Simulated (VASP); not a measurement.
# Ti2Mo3 in VASP: notebook

Ti2Mo3 is run at these levels: PBE, LDA, PBEsol; tasks: single point.

Everything below comes from runs of VASP 6.6.1. Logs are shortened: lines on timing, memory, paths and dates and some standing lists are left out, and cuts for length are marked.

**1. The cell of the first run**

The cell holds a slab with vacuum, 5 atoms: a = 2.848 Å, b = 2.848 Å, c = 23.501 Å, α = 90.00°, β = 90.00°, γ = 111.95°.

**2. Single point, PBE**

INCAR reads:

```
SYSTEM = Ti2Mo3
ALGO = Normal
EDIFF = 1E-6
ENCUT = 400
GGA = PE
GGA_COMPAT = .False.
ISIF = 2
ISMEAR = -1
LASPH = .True.
LCHARG = .False.
LREAL = .False.
LWAVE = .False.
NBANDS = 41
NELM = 120
NELMDL = -8
PREC = Accurate
SIGMA = 0.05
```

KPOINTS reads:

```
k-points
0
Gamma
  10 10 1
  0 0 0
```

POSCAR reads:

```
Ti2Mo3
1.0
    2.8479936316      0.0000000000      0.0000000000
   -1.0646527624      2.6415113517      0.0000000000
    0.0000000000      0.0000000000     23.5014430068
Mo Ti
3 2
Direct
    0.0000000000      0.0000000000      0.3191293402
    0.0000000000      0.0000000000      0.5000000000
    0.0000000000      0.0000000000      0.6808706598
    0.5000000000      0.5000000000      0.4095646701
    0.5000000000      0.5000000000      0.5904353299
```

Potentials or basis: VASP PAW PBE potentials, release 64 (Mo_sv, Ti_sv).

The run is started by

```console
$ cat potpaw_PBE.64/Mo_sv/POTCAR potpaw_PBE.64/Ti_sv/POTCAR > POTCAR
$ mpirun -np 1 vasp_std > vasp.out
```

OUTCAR:

```text
SYSTEM = Ti2Mo3
   EDIFF = 1E-6
   ENCUT = 400
   GGA = PE
   ISIF = 2
   ISMEAR = -1
   LASPH = .True.
   LREAL = .False.
   NELM = 120
   NELMDL = -8
   PREC = Accurate

 ion  position               nearest neighbor table
   1  0.000  0.000  0.319-   4 2.66   4 2.66   4 3.18   4 3.18
   2  0.000  0.000  0.500-   4 2.66   5 2.66   4 2.66   5 2.66   4 3.18   5 3.18   4 3.18   5 3.18

   3  0.000  0.000  0.681-   5 2.66   5 2.66   5 3.18   5 3.18
   4  0.500  0.500  0.410-   1 2.66   1 2.66   2 2.66   2 2.66   1 3.18   1 3.18   2 3.18   2 3.18

   5  0.500  0.500  0.590-   3 2.66   3 2.66   2 2.66   2 2.66   3 3.18   3 3.18   2 3.18   2 3.18

  LATTYP: Found a base centered orthorhombic cell.
 ALAT       =     3.1871440000
 B/A-ratio  =     1.4812150595
 C/A-ratio  =     7.3738252826

  Lattice vectors:

 A1 = (   2.8479936316,   0.0000000000,   0.0000000000)
 A2 = (  -1.0646527624,   2.6415113517,   0.0000000000)
 A3 = (   0.0000000000,   0.0000000000,  23.5014430068)

Analysis of symmetry for initial positions (statically):
=====================================================================
 Subroutine PRICEL returns:
 Original cell was already a primitive cell.

 Routine SETGRP: Setting up the symmetry group for a
 base centered orthorhombic supercell.

 Subroutine GETGRP returns: Found  8 space group operations
 (whereof  8 operations were pure point group operations)
 out of a pool of  8 trial point group operations.

The static configuration has the point symmetry D_2h.

Analysis of symmetry for dynamics (positions and initial velocities):
=====================================================================
 Subroutine PRICEL returns:
 Original cell was already a primitive cell.

 Routine SETGRP: Setting up the symmetry group for a
 base centered orthorhombic supercell.

 Subroutine GETGRP returns: Found  8 space group operations
 (whereof  8 operations were pure point group operations)
 out of a pool of  8 trial point group operations.

The dynamic configuration has the point symmetry D_2h.

 Subroutine INISYM returns: Found  8 space group operations
 (whereof  8 operations are pure point group operations),
 and found     1 'primitive' translations

----------------------------------------------------------------------------------------

                                     Primitive cell

  volume of cell :     176.8015

  direct lattice vectors                    reciprocal lattice vectors
     2.847993632  0.000000000  0.000000000     0.351124381  0.141519567  0.000000000
    -1.064652762  2.641511352  0.000000000     0.000000000  0.378571154  0.000000000
     0.000000000  0.000000000 23.501443007     0.000000000  0.000000000  0.042550579

  length of vectors
     2.847993632  2.847993632 23.501443007     0.378571154  0.378571154  0.042550579

  position of ions in fractional coordinates (direct lattice)
     0.000000000  0.000000000  0.319129340
     0.000000000  0.000000000  0.500000000
     0.000000000  0.000000000  0.680870660
     0.500000000  0.500000000  0.409564670
     0.500000000  0.500000000  0.590435330

  ion indices of the primitive-cell ions
   primitive index   ion index
                 1           1
                 2           2
                 3           3
                 4           4
                 5           5

----------------------------------------------------------------------------------------

 KPOINTS: k-points

Automatic generation of k-mesh.
 Grid dimensions read from file:
 generate k-points for:   10   10    1

 Generating k-lattice:

  Cartesian coordinates                     Fractional coordinates (reciprocal lattice)
     0.035112438  0.014151957  0.000000000     0.100000000  0.000000000  0.000000000
     0.000000000  0.037857115  0.000000000     0.000000000  0.100000000  0.000000000
     0.000000000  0.000000000  0.042550579     0.000000000  0.000000000  1.000000000

  Length of vectors
     0.037857115  0.037857115  0.042550579

  Shift w.r.t. Gamma in fractional coordinates (k-lattice)
     0.000000000  0.000000000  0.000000000

 Subroutine IBZKPT returns following result:
 ===========================================

 Found     31 irreducible k-points:

 Following reciprocal coordinates:
            Coordinates               Weight
  0.000000  0.000000  0.000000      1.000000
  0.100000 -0.000000  0.000000      4.000000
  0.200000 -0.000000  0.000000      4.000000
  0.300000  0.000000  0.000000      4.000000
  0.400000 -0.000000  0.000000      4.000000
  0.500000 -0.000000  0.000000      2.000000
[... 16 lines left out ...]
  0.300000  0.300000  0.000000      2.000000
  0.400000  0.300000  0.000000      4.000000
 [... further k-points ...]
   k-points           NKPTS =     31   k-points in BZ     NKDIM =     31   number of bands    NBANDS=     41
   number of dos      NEDOS =    301   number of ions     NIONS =      5
   total plane-waves  NPLWV =  64000
   dimension x,y,z NGX =    20 NGY =   20 NGZ =  160
   dimension x,y,z NGXF=    40 NGYF=   40 NGZF=  320
   ions per type =               3   2
   NGX,Y,Z   is equivalent  to a cutoff of  11.67, 11.67, 11.32 a.u.
   NGXF,Y,Z  is equivalent  to a cutoff of  23.35, 23.35, 22.64 a.u.
 SYSTEM =  Ti2Mo3
   PREC   = accura    normal or accurate (medium, high low for compatibility)
   ISTART =      0    job   : 0-new  1-cont  2-samecut
   ICHARG =      2    charge: 1-file 2-atom 10-const
   ISPIN  =      1    spin polarized calculation?
   LNONCOLLINEAR =      F non collinear calculations
   LSORBIT =      F    spin-orbit coupling
   LASPH  =      T    aspherical Exc in radial PAW
   ENCUT  =  400.0 eV  29.40 Ry    5.42 a.u.   4.64  4.64 38.32*2*pi/ulx,y,z
   NELM   =    120;   NELMIN=  2; NELMDL= -8     # of ELM steps
   EDIFF  = 0.1E-05   stopping-criterion for ELM
   LREAL  =      F    real-space projection
   EDIFFG = 0.1E-04   stopping-criterion for IOM
   NSW    =      0    number of steps for IOM
   IBRION =     -1    ionic relax: 0-MD 1-quasi-New 2-CG
   NFREE  =      0    steps in history (QN), initial steepest desc. (CG)
   ISIF   =      2    stress and relaxation
   ISYM   =      2    0-nonsym 1-usesym 2-fastsym
   POTIM  = 0.5000    time-step for ionic-motion
   TEBEG  =    0.0;   TEEND  =   0.0 temperature during run
   PSTRESS=    0.0 pullay stress
   NELECT =      66.0000    total number of electrons
   NUPDOWN=      -1.0000    fix difference up-down
   EMIN   =  10.00;   EMAX   =-10.00  energy-range for DOS
   EFERMI =   0.00;   METHOD = LEGACY
   ISMEAR =    -1;   SIGMA  =   0.05  broadening in eV -4-tet -1-fermi 0-gaus
   EFERMI_NEDOS =   21; number of points for ismear=-14 and -15
   IALGO  =     38    algorithm
   IMIX   =      4    mixing-type and parameters
     AMIX     =   0.40;   BMIX     =  1.00
     AMIX_MAG =   1.60;   BMIX_MAG =  1.00
  volume/ion in A,a.u.               =      35.36       238.62
  Fermi-wavevector in a.u.,A,eV,Ry     =   1.178766  2.227544 18.905138  1.389488
  Thomas-Fermi vector in A             =   2.315089
   LORBIT       =      0    0 simple, 1 ext, 2 COOP (PROOUT), +10 PAW based schemes
   GGA     = PE    functional components
   LHFCALC =     F    Hartree Fock is set to
   AEXX    =    0.0000 exact exchange contribution
   IVDW    =     0    specifies the selected vdW correction
   LEPSILON=     F    determine dielectric tensor
   LRPA    =     F    only Hartree local field effects (RPA)
 non-spin polarized calculation
  energy-cutoff  :      400.00
  volume of cell :      176.80
 maximum number of plane-waves:      3251
   NGX =  9   NGY =  9   NGZ = 77

 number of electron      66.0000001 magnetization

 Free energy of the ion-electron system (eV)
  ---------------------------------------------------
  ext. energy  EPLUGINS =         0.00000000
  ---------------------------------------------------
  free energy    TOTEN  =       -46.16469533 eV

  energy without entropy =      -46.09530370  energy(sigma->0) =      -46.12999952

 E-fermi :   2.2760     XC(G=0):  -6.6713

 val. band max:        2.2721004683   @ k =  -0.2000   0.2000   0.0000
 cond. band min:       2.2798346757   @ k =   0.5000   0.2000   0.0000
 fundamental gap:      0.0077342075
 Fermi energy:         2.2760371152

 k-point     1 :       0.0000    0.0000    0.0000
  band No.  band energies     occupation
      1     -58.3021      2.00000
      2     -58.3021      2.00000
      3     -58.0082      2.00000
      4     -54.0251      2.00000
      5     -54.0214      2.00000
      6     -32.4701      2.00000
[... 33 lines left out ...]
     40       4.0867      0.00000
     41       4.3597      0.00000

 k-point     2 :       0.1000   -0.0000    0.0000
  band No.  band energies     occupation
      1     -58.2940      2.00000
      2     -58.2940      2.00000
      3     -57.9998      2.00000
      4     -54.0188      2.00000
      5     -54.0155      2.00000
      6     -32.4570      2.00000
[... 33 lines left out ...]
     40       3.7468      0.00000
     41       4.2716      0.00000

 k-point     3 :       0.2000   -0.0000    0.0000
  band No.  band energies     occupation
      1     -58.2726      2.00000
      2     -58.2726      2.00000
      3     -57.9776      2.00000
      4     -54.0024      2.00000
      5     -54.0000      2.00000
      6     -32.4251      2.00000
[... 33 lines left out ...]
     40       3.8593      0.00000
     41       4.4976      0.00000

 k-point     4 :       0.3000    0.0000    0.0000
  band No.  band energies     occupation
      1     -58.2461      2.00000
      2     -58.2461      2.00000
      3     -57.9501      2.00000
      4     -53.9821      2.00000
      5     -53.9810      2.00000
      6     -32.4627      2.00000
[... 825 lines left out ...]
     40       3.9226      0.00000
     41       4.2234      0.00000

 k-point    23 :       0.3000    0.3000    0.0000
  band No.  band energies     occupation
      1     -58.1969      2.00000
      2     -58.1969      2.00000
      3     -57.8996      2.00000
      4     -53.9447      2.00000
      5     -53.9446      2.00000
      6     -32.4587      2.00000
[... 33 lines left out ...]
     40       4.9403      0.00000
     41       5.4690      0.00000

 k-point    24 :       0.4000    0.3000    0.0000
  band No.  band energies     occupation
      1     -58.1843      2.00000
      2     -58.1843      2.00000
      3     -57.8871      2.00000
      4     -53.9349      2.00000
      5     -53.9343      2.00000
      6     -32.5842      2.00000
[... 33 lines left out ...]
     40       5.1678      0.00000
     41       5.3556      0.00000

 [... further k-points ...]

------------------------ aborting loop because EDIFF is reached ----------------------------------------

  FORCE on cell =-STRESS in cart. coord.  units (eV):
  Direction    XX          YY          ZZ          XY          YZ          ZX
  --------------------------------------------------------------------------------------
  -------------------------------------------------------------------------------------
  Total       -7.4669938     -6.4868711     -0.8725024      1.2158918      0.0000000      0.0000000
  in kB      -67.6659755    -58.7840938     -7.9066259     11.0184241      0.0000000      0.0000000
  external PRESSURE =     -44.7855651 kB  Pullay stress =       0.0000000 kB

 VOLUME and BASIS-vectors are now :
 -----------------------------------------------------------------------------
  energy-cutoff  :      400.00
  volume of cell :      176.80
      direct lattice vectors                 reciprocal lattice vectors
     2.847993632  0.000000000  0.000000000     0.351124381  0.141519567  0.000000000
    -1.064652762  2.641511352  0.000000000     0.000000000  0.378571154  0.000000000
     0.000000000  0.000000000 23.501443007     0.000000000  0.000000000  0.042550579

 POSITION                                       TOTAL-FORCE (eV/Angst)
 -----------------------------------------------------------------------------------
      0.00000      0.00000      7.50000        -0.000000      0.000000      0.158114
      0.00000      0.00000     11.75072        -0.000000      0.000000      0.000000
      0.00000      0.00000     16.00144         0.000000      0.000000     -0.158114
      0.89167      1.32076      9.62536         0.000000     -0.000000     -0.236182
      0.89167      1.32076     13.87608        -0.000000      0.000000      0.236182
 -----------------------------------------------------------------------------------
    total drift:                               -0.000000      0.000000      0.000000

  FREE ENERGIE OF THE ION-ELECTRON SYSTEM (eV)
  ---------------------------------------------------
  free  energy   TOTEN  =       -46.1646953338 eV

  energy  without entropy=      -46.0953036993  energy(sigma->0) =      -46.12999952
```

Run time: 3 min. Hardware: 1 thread of Intel Xeon 6975P-C (Granite Rapids), shared host; peak memory 0.31 GiB.

What came out:

* Free energy: -46.1647 eV
* Largest force: 0.236 eV/Å
* Band gap on the k mesh: zero (bands 33 and 34 overlap by 1.53 eV)

Forces on the atoms (eV/Å):
```
Mo   0.000  0.000  0.158
Mo   0.000  0.000  0.000
Mo   0.000  0.000 -0.158
Ti   0.000  0.000 -0.236
Ti   0.000  0.000  0.236
```

Levels at points of the mesh, in eV from the Fermi level:
| k point | band 31 | band 32 | band 33 | band 34 | band 35 | band 36 |
| --- | --- | --- | --- | --- | --- | --- |
| (0.00, 0.00, 0.00) | -0.12 | 0.11 | 0.59 | 0.65 | 0.71 | 1.01 |
| (0.50, 0.00, 0.00) | -0.87 | 0.34 | 0.61 | 1.42 | 1.71 | 2.05 |
| (0.50, 0.50, 0.00) | -0.26 | 0.26 | 1.15 | 1.57 | 1.81 | 2.09 |

**3. Single point, PBE**

INCAR reads:

```
PREC     = Accurate       # precision mode
ENCUT    = 400            # plane-wave cutoff, eV
EDIFF    = 1E-6           # SCF threshold, eV
ISMEAR   = -1             # smearing method
SIGMA    = 0.05           # smearing width, eV
LREAL    = F              # projectors in reciprocal space
LASPH    = T              # aspherical terms in the spheres
NELM     = 120            # most SCF steps
ALGO     = Normal         # electronic algorithm
ISIF     = 2              # what is computed and relaxed
LWAVE    = F              # write WAVECAR
LCHARG   = T              # write CHGCAR
GGA      = PE             # functional
LELF     = T              # ELF
LVHAR    = T            
NBANDS   = 41             # bands
GGA_COMPAT= F            
NELMDL   = -8
```

KPOINTS reads:

```
Automatic mesh
0
Gamma
  10 10 1
```

POSCAR is that of step 2.

Potentials or basis: VASP PAW PBE potentials, release 64 (Mo_sv, Ti_sv).

The run is started by

```console
$ cat potpaw_PBE.64/Mo_sv/POTCAR potpaw_PBE.64/Ti_sv/POTCAR > POTCAR
$ mpirun -np 1 vasp_std > vasp.out
```

Wall time 2.9 min (1 thread of Intel Xeon 6975P-C (Granite Rapids), shared host); peak memory 0.3 GiB.

Results (log left out):

| Property | Result |
| --- | --- |
| Free energy | -46.1647 eV |
| Largest force | 0.236 eV/Å |
| Band gap on the k mesh | zero (bands 33 and 34 overlap by 1.53 eV) |

Forces in eV/Å, atoms in the order of the input:
```
Mo   0.000  0.000  0.158
Mo   0.000  0.000  0.000
Mo   0.000  0.000 -0.158
Ti   0.000  0.000 -0.236
Ti   0.000  0.000  0.236
```

Levels at points of the mesh, in eV from the Fermi level:
| k point | band 31 | band 32 | band 33 | band 34 | band 35 | band 36 |
| --- | --- | --- | --- | --- | --- | --- |
| (0.00, 0.00, 0.00) | -0.12 | 0.11 | 0.59 | 0.65 | 0.71 | 1.01 |
| (0.50, 0.00, 0.00) | -0.87 | 0.34 | 0.61 | 1.42 | 1.71 | 2.05 |
| (0.50, 0.50, 0.00) | -0.26 | 0.26 | 1.15 | 1.57 | 1.81 | 2.09 |

**4. Single point, LDA**

INCAR reads:

```
SYSTEM = Ti2Mo3
  ALGO = Normal
  EDIFF = 1E-6
  ENCUT = 400
  GGA_COMPAT = .FALSE.
  ISIF = 2
  ISMEAR = -1
  LASPH = .TRUE.
  LCHARG = .FALSE.
  LREAL = .FALSE.
  LWAVE = .FALSE.
  NBANDS = 41
  NELM = 120
  NELMDL = -8
  PREC = Accurate
  SIGMA = 0.05
```

KPOINTS reads:

```
k-points
0
G
  10 10 1
  0 0 0
```

POSCAR is that of step 3.

Potentials or basis: VASP PAW LDA potentials, release 64 (Mo_sv, Ti_sv).

The run is started by

```console
$ cat potpaw_LDA.64/Mo_sv/POTCAR potpaw_LDA.64/Ti_sv/POTCAR > POTCAR
$ mpirun -np 1 vasp_std > vasp.out
```

It took 3 min on 1 thread of Intel Xeon 6975P-C (Granite Rapids), shared host; peak memory 0.27 GiB.

The run converged. Its results:

* Free energy: -50.6637 eV
* Largest force: 0.694 eV/Å
* Band gap on the k mesh: zero (bands 33 and 34 overlap by 1.53 eV)

Forces in eV/Å, atoms in the order of the input:
```
Mo   0.000  0.000  0.694
Mo   0.000  0.000  0.000
Mo   0.000  0.000 -0.694
Ti   0.000  0.000 -0.222
Ti   0.000  0.000  0.222
```

Levels at points of the mesh, in eV from the Fermi level:
| k point | band 30 | band 31 | band 32 | band 33 | band 34 | band 35 | band 36 | band 37 |
| --- | --- | --- | --- | --- | --- | --- | --- | --- |
| (0.00, 0.00, 0.00) | -0.40 | -0.13 | 0.10 | 0.57 | 0.61 | 0.71 | 0.97 | 1.07 |
| (0.50, 0.00, 0.00) | -0.89 | -0.83 | 0.35 | 0.64 | 1.45 | 1.70 | 2.04 | 2.23 |
| (0.50, 0.50, 0.00) | -0.59 | -0.24 | 0.28 | 1.15 | 1.57 | 1.79 | 2.13 | 2.63 |

**5. Single point, PBEsol**

INCAR reads:

```
SYSTEM = Ti2Mo3
PREC = Accurate
ENCUT = 400
EDIFF = 1E-6
ISMEAR = -1
SIGMA = 0.05
LREAL = .FALSE.
LASPH = .TRUE.
NELM = 120
ALGO = Normal
ISIF = 2
LWAVE = .FALSE.
LCHARG = .FALSE.
GGA = PS
NBANDS = 41
GGA_COMPAT = .FALSE.
NELMDL = -8
```

KPOINTS reads:

```
Automatic mesh
0
G
  10 10 1
  0 0 0
```

POSCAR is that of step 4.

Potentials or basis: VASP PAW PBE potentials, release 64 (Mo_sv, Ti_sv).

The run is started by

```console
$ cat potpaw_PBE.64/Mo_sv/POTCAR potpaw_PBE.64/Ti_sv/POTCAR > POTCAR
$ mpirun -np 1 vasp_std > vasp.out
```

Run time: 11 min. Hardware: 1 thread of Intel Xeon 8259CL, shared host; peak memory 0.31 GiB.

Results (log left out):

```yaml
Free_energy: -49.3209 eV
Largest_force: 0.466 eV/Å
Band_gap_on_the_k_mesh: zero (bands 33 and 34 overlap by 1.54 eV)
```

Forces on the atoms (eV/Å):
```
Mo   0.000  0.000  0.466
Mo   0.000  0.000  0.000
Mo   0.000  0.000 -0.466
Ti   0.000  0.000 -0.238
Ti   0.000  0.000  0.238
```

Levels at points of the mesh, in eV from the Fermi level:
```csv
k point,band 29,band 30,band 31,band 32,band 33,band 34,band 35,band 36,band 37,band 38
"(0.00, 0.00, 0.00)",-0.64,-0.39,-0.11,0.12,0.59,0.65,0.72,1.01,1.04,1.23
"(0.50, 0.00, 0.00)",-0.99,-0.89,-0.86,0.33,0.61,1.41,1.71,2.06,2.17,2.52
"(0.50, 0.50, 0.00)",-1.48,-0.59,-0.26,0.28,1.16,1.56,1.81,2.08,2.65,2.70
```

Caveat: the PAW data sets were made with another functional, which shifts forces and pressure a little.

**6. Summary**

| level | potentials or basis | gap on the mesh (eV) | largest force (eV/Å) |
| --- | --- | --- | --- |
| PBE | VASP PAW PBE potentials, release 64 (Mo_sv, Ti_sv) | none | 0.24 |
| LDA | VASP PAW LDA potentials, release 64 (Mo_sv, Ti_sv) | none | 0.69 |
| PBEsol | VASP PAW PBE potentials, release 64 (Mo_sv, Ti_sv) | none | 0.47 |

Alike in all rows: task single point; no spin polarisation; cell as given; k mesh 10 × 10 × 1; cutoff (eV) 400; smearing fermi-dirac 0.05 eV.

Caveats: the PAW data sets were made with another functional, which shifts forces and pressure a little (at least some runs).

Total energies depend on the potentials used, so only differences within one code and one set of settings carry meaning.
